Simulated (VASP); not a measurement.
Input of a VASP 6.6.1 run:

The input INCAR:

```
  PREC = Accurate
  ENCUT = 520
  EDIFF = 1E-6
  ISMEAR = 0
  SIGMA = 0.05
  LREAL = F
  LASPH = T
  NELM = 100
  ALGO = Normal
  ISIF = 2
  LWAVE = F
  LCHARG = F
  GGA = PE
  NBANDS = 21
```

The input KPOINTS:

```
Automatic mesh
0
Gamma
  12 12 6
```

File POSCAR:

```
RuCl2
1.0
    3.5991493021      0.0000000000      0.0000000000
   -1.7995746510      3.0546156331      0.0000000000
    0.0000000000      0.0000000000      6.3422699910
Ru Cl
1 2
Direct
    0.0000000000      0.0000000000      0.0000000000
    0.3333333333      0.6666666667      0.1927259863
    0.6666666667      0.3333333333      0.8072740137
```

Potentials or basis: VASP PAW PBE potentials, release 64 (Ru_pv, Cl).

Launch:

```bash
$ cat potpaw_PBE.64/Ru_pv/POTCAR potpaw_PBE.64/Cl/POTCAR > POTCAR
$ mpirun -np 1 vasp_std > vasp.out
```

Q: Predict the band gap on the k mesh.

A: 1.09 eV (least direct gap 1.10 eV).

Q: What does it give for the largest force?

A: 0.219 eV/Å.

Stress tensor (GPa, compression positive):
```
0.99 0.00 0.00
0.00 3.25 0.66
0.00 0.66 0.96
```

Caveat: this functional lacks dispersion, which binds layers or chains, so the pressure and a relaxed spacing across them are unreliable. A k mesh can miss the band edges.

Run time: the PBE single point behind this (3 atoms in its input) took 7.1 min on one MPI rank of Intel Xeon 8259CL. The host was shared with other jobs, which can slow a run.
